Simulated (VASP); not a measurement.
Write the native input for VASP 6.6.1 that does the following.

```yaml
Task: single point
Functional: PBEsol
Potentials_or_basis: VASP PAW PBE potentials, release 64 (Ta_pv, N)
Cutoff: 520 eV
k_mesh: 12 × 4 × 1
Occupations: gaussian, width 0.1 eV
Spin: no spin polarisation
Dipole_correction: yes
Further_INCAR_settings: LREAL = Auto; ALGO = Normal; EDIFF = 1e-06; NBANDS = 78
```

The structure of TaN lies in POSCAR:

```
TaN
1.0
    2.9035873959      0.0000000000      0.0000000000
    0.0000000000     10.4101788287      0.0000000000
    0.0000000000      0.0000000000     19.5077396618
Ta N
8 8
Direct
    0.0000000000      0.7500000000      0.3844627891
    0.0000000000      0.2500000000      0.3844627891
    0.5000000000      0.0000000000      0.4614875964
    0.5000000000      0.5000000000      0.4614875964
    0.4996126886      0.7473091451      0.5428731057
    0.5003003803      0.2474695049      0.5429551959
    0.0005568716      0.4924407565      0.6157551296
   -0.0002119265     -0.0082890915      0.6156293115
    0.0000000000      0.0000000000      0.3844627891
    0.0000000000      0.5000000000      0.3844627891
   -0.0001587413      0.5931988290      0.5284371506
    0.0000719663      0.0932349773      0.5285108297
   -0.0003393637      0.8377313897      0.4752800240
    0.0002459308      0.3376884513      0.4752885216
   -0.0002896756      0.8081678213      0.6116464468
    0.0003524227      0.3089620672      0.6115623360
```

The input as run:

INCAR

```
SYSTEM = TaN
ALGO = Normal
DIPOL = 0.5 0.5 0.501
EDIFF = 1E-6
ENCUT = 520
GGA = PS
IDIPOL = 3
ISIF = 2
ISMEAR = 0
LASPH = .TRUE.
LCHARG = .FALSE.
LDIPOL = .TRUE.
LREAL = Auto
LWAVE = .FALSE.
NBANDS = 78
NELM = 100
PREC = Accurate
SIGMA = 0.1
```

KPOINTS

```
k-points
0
G
  12 4 1
  0 0 0
```

Potentials or basis: VASP PAW PBE potentials, release 64 (Ta_pv, N).

Command:

```bash
$ cat potpaw_PBE.64/Ta_pv/POTCAR potpaw_PBE.64/N/POTCAR > POTCAR
$ mpirun -np 1 vasp_std > vasp.out
```

It gave:

| Item | Value |
| --- | --- |
| Largest force | 2.756 eV/Å |
| Band gap on the k mesh | zero (bands 64 and 65 overlap by 0.14 eV) |

Caveat: the PAW data sets were made with another functional, which shifts forces and pressure a little; spin-orbit coupling is left out, which moves the levels of the heavy elements.

Run time: 110 min on 1 thread of Intel Xeon 8259CL, with other jobs on the host, peak memory 1.1 GiB.
